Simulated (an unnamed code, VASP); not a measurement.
WS2: VASP beside the unnamed code

INCAR

```
SYSTEM = WS2
  PREC = Accurate
  ENCUT = 520
  EDIFF = 1E-6
  ISMEAR = 1
  SIGMA = 0.27
  LREAL = .False.
  LASPH = .True.
  NELM = 60
  ALGO = Normal
  ISIF = 2
  LWAVE = .False.
  LCHARG = .True.
  GGA = PS
  LELF = .True.
  LVHAR = .True.
  NBANDS = 49
```

File KPOINTS:

```
regular mesh
0
Gamma
  12 12 1
  0 0 0
```

Contents of POSCAR:

```
WS2
1.0
    3.1829541699      0.0000000000      0.0000000000
   -1.5914770850      2.7565191702      0.0000000000
    0.0000000000      0.0000000000     28.5322178600
W S
3 6
Direct
    0.6666666667      0.3333333333      0.6592864300
    0.3333333333      0.6666666667      0.8855337800
    0.3333333333      0.6666666667      0.4343616800
    0.6666666667      0.3333333333      0.9401857300
    0.6666666667      0.3333333333      0.4890304200
    0.3333333333      0.6666666667      0.7139522100
    0.6666666667      0.3333333333      0.8308482800
    0.6666666667      0.3333333333      0.3797102500
    0.3333333333      0.6666666667      0.6046252100
```

Input for the unnamed code:

```yaml
crystal:
  lattice:
    - [3.1829541699, 0.0, 0.0]
    - [-1.591477085, 2.7565191702, 0.0]
    - [0.0, 0.0, 28.53221786]
  atoms:
    - { symbol: W, position: [0.6666666667, 0.3333333333, 0.65928643] }
    - { symbol: W, position: [0.3333333333, 0.6666666667, 0.88553378] }
    - { symbol: W, position: [0.3333333333, 0.6666666667, 0.43436168] }
    - { symbol: S, position: [0.6666666667, 0.3333333333, 0.94018573] }
    - { symbol: S, position: [0.6666666667, 0.3333333333, 0.48903042] }
    - { symbol: S, position: [0.3333333333, 0.6666666667, 0.71395221] }
    - { symbol: S, position: [0.6666666667, 0.3333333333, 0.83084828] }
    - { symbol: S, position: [0.6666666667, 0.3333333333, 0.37971025] }
    - { symbol: S, position: [0.3333333333, 0.6666666667, 0.60462521] }
basis:
  ecutwfc: 420
kpoints:
  mp_grid: { grid: [12, 12, 1] }
hamiltonian:
  xc: pbesol
scf:
  occupations: { method: methfessel_paxton, width: 0.27 }
output:
  forces: true
  stress: true
  eigenvalues: true
```

Alike in both runs: task single point; functional PBEsol; k mesh 12 × 12 × 1; occupations methfessel-paxton of order 1, width 0.27 eV; no spin polarisation.

|  | VASP | unnamed code |
| --- | --- | --- |
| version | VASP 6.6.1 | unnamed code |
| potentials or method | VASP PAW PBE potentials, release 64 (W_sv, S) | scalar-relativistic, plane waves, PAW |
| plane-wave cutoff (eV) | 520 | 420 |
| valence electrons in the cell | 78 | 78 |

The unnamed code gave:

| Quantity | Value |
| --- | --- |
| gap on the k mesh at the Fermi level (eV) | 1.32 |
| least direct gap on the mesh (eV) | 1.74 |
| rms of the force components (eV/Å) | 0.051 |

**Question.** Estimate VASP's values.

**Answer.** gap on the k mesh at the Fermi level (eV): 1.33; least direct gap on the mesh (eV): 1.74; rms of the force components (eV/Å): 0.042.

VASP's potentials were made for PBE, not for PBEsol. Atom by atom the forces differ by 0.009 eV/Å (rms over components).

Spin-orbit coupling is off throughout.

Time and hardware:

|  | VASP | unnamed code |
| --- | --- | --- |
| wall time | not given | 9.9 s |
| run on | 1 core | 2 threads |
| processor | Intel Xeon Platinum 8488C (Sapphire Rapids) | Intel Xeon at 2.7 GHz |
| launch command | `mpirun -np 1 vasp_std > vasp.out` | `dft run input.yaml --threads 2 --pin off --max-ram 5120MiB --backend cpu --events-out ev --progress --plain --runs-dir out` |

Each run was timed once on a host shared with other jobs, which can slow it. A time includes anything else that the run computed. The unnamed code was a development build.
